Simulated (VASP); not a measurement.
# SrO (Fm-3m) in VASP: vibrations by perturbation theory with LDA

Aim: the vibrations by perturbation theory of SrO with LDA.

All numbers are computed with VASP 6.6.1; they aren't measurements. Logs are shortened: lines on timing, memory, paths and dates and some standing lists are left out, and cuts for length are marked.

## (1) The cell of the first run

Symmetry: Fm-3m, No. 225, cubic system. Conventional cell: a = 5.065 Å, b = 5.065 Å, c = 5.065 Å, α = 90.00°, β = 90.00°, γ = 90.00°. Sr (site symmetry m-3m) has 6 O at 2.53 Å within 3.3 Å. Within 3.3 Å of O (site symmetry m-3m) lie 6 Sr at 2.53 Å.

## (2) Vibrations by perturbation theory, LDA

Contents of INCAR:

```
PREC = Accurate ; ENCUT = 600
EDIFF = 1E-8 ; ISMEAR = 0
SIGMA = 0.01 ; LREAL = False
LASPH = True ; NELM = 120
ALGO = Normal ; ISIF = 2
LWAVE = False ; LCHARG = False
GGA = CA ; IBRION = 8
NSW = 1 ; LEPSILON = True
GGA_COMPAT = False
```

Contents of KPOINTS:

```
regular mesh
0
Gamma
  6 6 6
```

Contents of POSCAR:

```
SrO
1.0
    0.0000000000      2.5323443919      2.5323443919
    2.5323443919      0.0000000000      2.5323443919
    2.5323443919      2.5323443919      0.0000000000
Sr O
1 1
Direct
    0.0000000000      0.0000000000      0.0000000000
    0.5000000000      0.5000000000      0.5000000000
```

Potentials or basis: VASP PAW LDA potentials, release 64 (Sr_sv, O).

Started as:

```bash
$ cat potpaw_LDA.64/Sr_sv/POTCAR potpaw_LDA.64/O/POTCAR > POTCAR
$ mpirun -np 1 vasp_std > vasp.out
```

OUTCAR:

```text
PREC = Accurate
   ENCUT = 600
   EDIFF = 1E-8
   ISMEAR = 0
   LREAL = False
   LASPH = True
   NELM = 120
   ISIF = 2
   GGA = CA
   IBRION = 8
   NSW = 1
   LEPSILON = True

 ion  position               nearest neighbor table
   1  0.000  0.000  0.000-   2 2.53   2 2.53   2 2.53   2 2.53   2 2.53   2 2.53
   2  0.500  0.500  0.500-   1 2.53   1 2.53   1 2.53   1 2.53   1 2.53   1 2.53

  LATTYP: Found a face centered cubic cell.
 ALAT       =     5.0646887838

  Lattice vectors:

 A1 = (   0.0000000000,   2.5323443919,   2.5323443919)
 A2 = (   2.5323443919,   0.0000000000,   2.5323443919)
 A3 = (   2.5323443919,   2.5323443919,   0.0000000000)

Analysis of symmetry for initial positions (statically):
=====================================================================
 Subroutine PRICEL returns:
 Original cell was already a primitive cell.

 Routine SETGRP: Setting up the symmetry group for a
 face centered cubic supercell.

 Subroutine GETGRP returns: Found 48 space group operations
 (whereof 48 operations were pure point group operations)
 out of a pool of 48 trial point group operations.

The static configuration has the point symmetry O_h .

Analysis of symmetry for dynamics (positions and initial velocities):
=====================================================================
 Subroutine PRICEL returns:
 Original cell was already a primitive cell.

 Routine SETGRP: Setting up the symmetry group for a
 face centered cubic supercell.

 Subroutine GETGRP returns: Found 48 space group operations
 (whereof 48 operations were pure point group operations)
 out of a pool of 48 trial point group operations.

The dynamic configuration has the point symmetry O_h .

 Subroutine INISYM returns: Found 48 space group operations
 (whereof 48 operations are pure point group operations),
 and found     1 'primitive' translations

----------------------------------------------------------------------------------------

                                     Primitive cell

  volume of cell :      32.4787

  direct lattice vectors                    reciprocal lattice vectors
     0.000000000  2.532344392  2.532344392    -0.197445498  0.197445498  0.197445498
     2.532344392  0.000000000  2.532344392     0.197445498 -0.197445498  0.197445498
     2.532344392  2.532344392  0.000000000     0.197445498  0.197445498 -0.197445498

  length of vectors
     3.581275784  3.581275784  3.581275784     0.341985635  0.341985635  0.341985635

  position of ions in fractional coordinates (direct lattice)
     0.000000000  0.000000000  0.000000000
     0.500000000  0.500000000  0.500000000

  ion indices of the primitive-cell ions
   primitive index   ion index
                 1           1
                 2           2

----------------------------------------------------------------------------------------

 KPOINTS: regular mesh

Automatic generation of k-mesh.
 Grid dimensions read from file:
 generate k-points for:    6    6    6

 Generating k-lattice:

  Cartesian coordinates                     Fractional coordinates (reciprocal lattice)
    -0.032907583  0.032907583  0.032907583     0.166666667  0.000000000  0.000000000
     0.032907583 -0.032907583  0.032907583     0.000000000  0.166666667  0.000000000
[... 378 lines left out ...]
  ---------------------------------------------------
  free energy    TOTEN  =        -0.27948971 eV

  energy without entropy =       -0.27948971

------------------------ aborting loop because EDIFF is reached ----------------------------------------

--------------------------------------- Ionic step        2  -------------------------------------------

------------------------ aborting loop because EDIFF is reached ----------------------------------------

--------------------------------------- Ionic step        3  -------------------------------------------

------------------------ aborting loop because EDIFF is reached ----------------------------------------

 PIEZOELECTRIC TENSOR FIELD DIRECTION 3  (e Angst)
 -----------------------------------------------------------------------------
     0.00012  0.00000 -0.00000           ( -0.00002  0.00000 -0.00000)
     0.00000  0.00012  0.00000           (  0.00000 -0.00002  0.00000)
     0.00000 -0.00000 -0.00123           ( -0.00000  0.00000 -0.00001)

 PIEZOELECTRIC TENSOR FIELD DIRECTION 3  (C/m^2)
 -----------------------------------------------------------------------------
     0.00006  0.00000 -0.00000
     0.00000  0.00006  0.00000
     0.00000 -0.00000 -0.00060

--------------------------------------- Ionic step        4  -------------------------------------------

------------------------ aborting loop because EDIFF is reached ----------------------------------------

[... ionic steps 5 to 6 ...]

--------------------------------------- Ionic step        7  -------------------------------------------

 Free energy of the ion-electron system (eV)
  ---------------------------------------------------
  ---------------------------------------------------
  free energy    TOTEN  =        -0.35911269 eV

  energy without entropy =       -0.35911269

------------------------ aborting loop because EDIFF is reached ----------------------------------------

 INTERNAL STRAIN TENSOR  FOR ION    2  DIRECTION 1   (eV/Angst):
 -----------------------------------------------------------------------------
    -0.00065 -0.00000  0.00000
    -0.00000 -0.00422 -0.00000
     0.00000 -0.00000 -0.00422

 MACROSCOPIC STATIC DIELECTRIC TENSOR (including local field effects in DFT)
 ------------------------------------------------------
           3.922337     0.000000    -0.000000
           0.000000     3.922337    -0.000000
           0.000000     0.000000     3.922337
 ------------------------------------------------------

 PIEZOELECTRIC TENSOR (including local field effects)  for field in x, y, z        (e  Angst)
          XX          YY          ZZ          XY          YZ          ZX
  --------------------------------------------------------------------------------
  x     0.00000     0.00000     0.00000     0.00000     0.00000     0.00000
  y     0.00000     0.00000     0.00000     0.00000     0.00000     0.00000
  z     0.00000     0.00000     0.00000     0.00000     0.00000     0.00000

 PIEZOELECTRIC TENSOR (including local field effects)  for field in x, y, z        (C/m^2)
          XX          YY          ZZ          XY          YZ          ZX
  --------------------------------------------------------------------------------
  x     0.00000     0.00000     0.00000     0.00000     0.00000     0.00000
  y     0.00000     0.00000     0.00000     0.00000     0.00000     0.00000
  z     0.00000     0.00000     0.00000     0.00000     0.00000     0.00000

 BORN EFFECTIVE CHARGES (including local field effects) (in |e|, cummulative output)
 ---------------------------------------------------------------------------------
 ion    1
    1     2.48583    -0.00000    -0.00000
    2    -0.00000     2.48583    -0.00000
    3     0.00000     0.00000     2.48583
 ion    2
    1    -2.48583     0.00000     0.00000
    2     0.00000    -2.48583     0.00000
    3    -0.00000    -0.00000    -2.48583

 INTERNAL STRAIN TENSOR FOR ION    2 for displacements in x,y,z  (eV/Angst):
          X           Y           Z          XY          YZ          ZX
  --------------------------------------------------------------------------------
  x     0.00000     0.00000     0.00000     0.00000     0.00000     0.00000
  y     0.00000     0.00000     0.00000     0.00000     0.00000     0.00000
  z     0.00000     0.00000     0.00000     0.00000     0.00000     0.00000

 SECOND DERIVATIVES (NOT SYMMETRIZED)
 ------------------------------------
               1X          1Y          1Z          2X          2Y          2Z
  1X    -2.488832    0.000000    0.000000    2.488832    0.000000    0.000000
  1Y     0.000000   -2.488832    0.000000    0.000000    2.488832    0.000000
  1Z     0.000000    0.000000   -2.488832    0.000000    0.000000    2.488832
  2X     2.486874    0.000000    0.000000   -2.486874    0.000000    0.000000
  2Y     0.000000    2.486874    0.000000    0.000000   -2.486874    0.000000
  2Z     0.000000    0.000000    2.486874    0.000000    0.000000   -2.486874

 Eigenvectors and eigenvalues of the dynamical matrix
 ----------------------------------------------------

   1 f  =    6.702922 THz    42.115704 2PiTHz  223.585426 cm-1    27.721047 meV
             X         Y         Z           dx          dy          dz
      0.000000  0.000000  0.000000     0.000000    0.393082    0.000000
      2.532344  2.532344  2.532344     0.000000   -0.919504    0.000000
[... 21 lines left out ...]
   6 f/i=    0.000953 THz     0.005991 2PiTHz    0.031804 cm-1     0.003943 meV
             X         Y         Z           dx          dy          dz
      0.000000  0.000000  0.000000     0.000000   -0.919504    0.000000
      2.532344  2.532344  2.532344     0.000000   -0.393082    0.000000

--------------------------------------------------------------------------------------------------------

 MACROSCOPIC STATIC DIELECTRIC TENSOR IONIC CONTRIBUTION
 ------------------------------------------------------
          13.838343    -0.000000    -0.000000
          -0.000000    13.838343    -0.000000
          -0.000000    -0.000000    13.838343
 ------------------------------------------------------

 ELASTIC MODULI CONTR FROM IONIC RELAXATION (kBar)
 Direction    XX          YY          ZZ          XY          YZ          ZX
 --------------------------------------------------------------------------------
 XX           0.0000      0.0000      0.0000      0.0000      0.0000      0.0000
 YY           0.0000      0.0000      0.0000      0.0000      0.0000      0.0000
 ZZ           0.0000      0.0000      0.0000      0.0000      0.0000      0.0000
 XY           0.0000      0.0000      0.0000      0.0000      0.0000      0.0000
 YZ           0.0000      0.0000      0.0000      0.0000      0.0000      0.0000
 ZX           0.0000      0.0000      0.0000      0.0000      0.0000      0.0000
 --------------------------------------------------------------------------------

 PIEZOELECTRIC TENSOR IONIC CONTR  for field in x, y, z        (C/m^2)
          XX          YY          ZZ          XY          YZ          ZX
  --------------------------------------------------------------------------------
  x     0.00000     0.00000     0.00000     0.00000     0.00000     0.00000
  y     0.00000     0.00000     0.00000     0.00000     0.00000     0.00000
  z     0.00000     0.00000     0.00000     0.00000     0.00000     0.00000
```

Run time: 7 min. Hardware: 1 thread of Intel Xeon 8481C, shared host; peak memory 0.2 GiB.

Results:

| Item | Value |
| --- | --- |
| Electronic dielectric tensor (diagonal) | 3.92 |
| Born charges (mean of the diagonal) | Sr +2.49; O -2.49 e |
| Highest phonon frequency at Γ, LO-TO splitting left out | 224 cm⁻¹ |

Phonon frequencies in cm⁻¹ (negative: imaginary):
| q point | frequencies |
| --- | --- |
| (0.000, 0.000, 0.000) | 0 0 0 224 224 224 |

Electronic dielectric tensor:
```
3.92 0.00 0.00
0.00 3.92 0.00
0.00 0.00 3.92
```

Born effective charge tensors (e):
atom 1, Sr
```
2.49 0.00 0.00
0.00 2.49 0.00
0.00 0.00 2.49
```
atom 2, O
```
-2.49  0.00  0.00
 0.00 -2.49  0.00
 0.00  0.00 -2.49
```
